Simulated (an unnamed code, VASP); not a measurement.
**W4C3: VASP beside the unnamed code**

File POSCAR:

```
W4C3
1.0
    1.4528808022      2.5164633669      0.0000000000
   -2.9057616045      0.0000000000      0.0000000000
    0.0000000000      0.0000000000     29.4472668913
W C
4 3
Direct
    0.0000000000      0.0000000000      0.2037540537
    0.0000000000      0.0000000000      0.2984603841
    0.0000000000      0.0000000000      0.3947152786
    0.0000000000      0.0000000000      0.4904000163
    0.6666666667      0.3333333333      0.2498259440
    0.6666666667      0.3333333333      0.3468565681
    0.6666666667      0.3333333333      0.4437066401
```

The input INCAR.step1:

```
PREC = Accurate
ENCUT = 580
ISMEAR = 1
SIGMA = 0.1
LREAL = False
LASPH = True
NELM = 120
LDIPOL = True
IDIPOL = 3
DIPOL = 0.5 0.5 0.347
NBANDS = 43
GGA = PE
ALGO = Normal
EDIFF = 1E-5
LWAVE = True
LCHARG = False
GGA_COMPAT = False
NELMDL = -8
```

File INCAR.step2:

```
PREC = Accurate
ENCUT = 580
EDIFF = 1E-6
ISMEAR = 1
SIGMA = 0.1
LREAL = False
LASPH = True
NELM = 120
ALGO = Normal
ISIF = 2
LWAVE = False
LCHARG = True
LDIPOL = True
IDIPOL = 3
DIPOL = 0.5 0.5 0.347
METAGGA = R2SCAN
LMIXTAU = True
LUSE_VDW = True
IVDW_NL = 2
BPARAM = 11.95
CPARAM = 0.0093
LELF = True
LVHAR = True
LVACPOTAV = True
NBANDS = 43
ISTART = 1
GGA_COMPAT = False
```

The input KPOINTS:

```
regular mesh
0
Gamma
  15 15 1
```

Input for the unnamed code:

```yaml
crystal:
  lattice:
    - [1.4528808022, 2.5164633669, 0.0]
    - [-2.9057616045, 0.0, 0.0]
    - [0.0, 0.0, 29.4472668913]
  atoms:
    - { symbol: W, position: [0.0, 0.0, 0.2037540537] }
    - { symbol: C, position: [0.6666666667, 0.3333333333, 0.249825944] }
    - { symbol: W, position: [0.0, 0.0, 0.2984603841] }
    - { symbol: C, position: [0.6666666667, 0.3333333333, 0.3468565681] }
    - { symbol: W, position: [0.0, 0.0, 0.3947152786] }
    - { symbol: C, position: [0.6666666667, 0.3333333333, 0.4437066401] }
    - { symbol: W, position: [0.0, 0.0, 0.4904000163] }
basis:
  ecutwfc: 500
kpoints:
  mp_grid: { grid: [15, 15, 1] }
hamiltonian:
  xc: r2scan
  dispersion: rvv10
  pseudopotentials: { kind: paw, paw: { folder: soft_1 } }
scf:
  occupations: { method: methfessel_paxton, width: 0.1 }
  n_extra_bands: 8
  max_iter: 160
output:
  forces: true
  eigenvalues: true
  write_density: true
  write_potential: true
  elf: true
  volumetric_format: npy
efield:
  axis: 3
  dipole_correction: true
```

Alike in both runs: task single point; functional r2SCAN; dispersion rVV10; k mesh 15 × 15 × 1; occupations methfessel-paxton of order 1, width 0.1 eV; no spin polarisation.

```csv
,VASP,unnamed code
version,VASP 6.6.1,unnamed code
potentials or method,"VASP PAW PBE potentials, release 64 (W_sv, C), cutoff 580 eV","scalar-relativistic, plane waves, PAW"
valence electrons in the cell,68,68
```

```tsv
	VASP	unnamed code	unnamed code less VASP
gap on the k mesh at the Fermi level (eV)	none	none	-
rms of the force components (eV/Å)	0.145	0.155	+0.0104
```

VASP's potentials were made for PBE, not for r2SCAN. A gap of «none» marks a metal or a gap that the smearing closes. The unnamed code's warnings: xc potential rough in thin density.

Neither program's run includes spin-orbit coupling.

How long it took:

|  | VASP | unnamed code |
| --- | --- | --- |
| wall time | not given | 8.7 s |
| run on | 1 core | 4 threads |
| processor | Intel Xeon Platinum 8488C (Sapphire Rapids) | AMD EPYC 9R45 (Zen 5) |
| launch command | `mpirun -np 1 vasp_std > vasp.out` | `dft run input.yaml --threads 4 --pin off --max-ram 10240MiB --backend cpu --events-out ev --progress --plain --runs-dir out` |

Each time is that of a single run on a host shared with other jobs, which can slow it. A time includes anything else that the run computed. The unnamed code was a development build. These times show the scale of the cost.
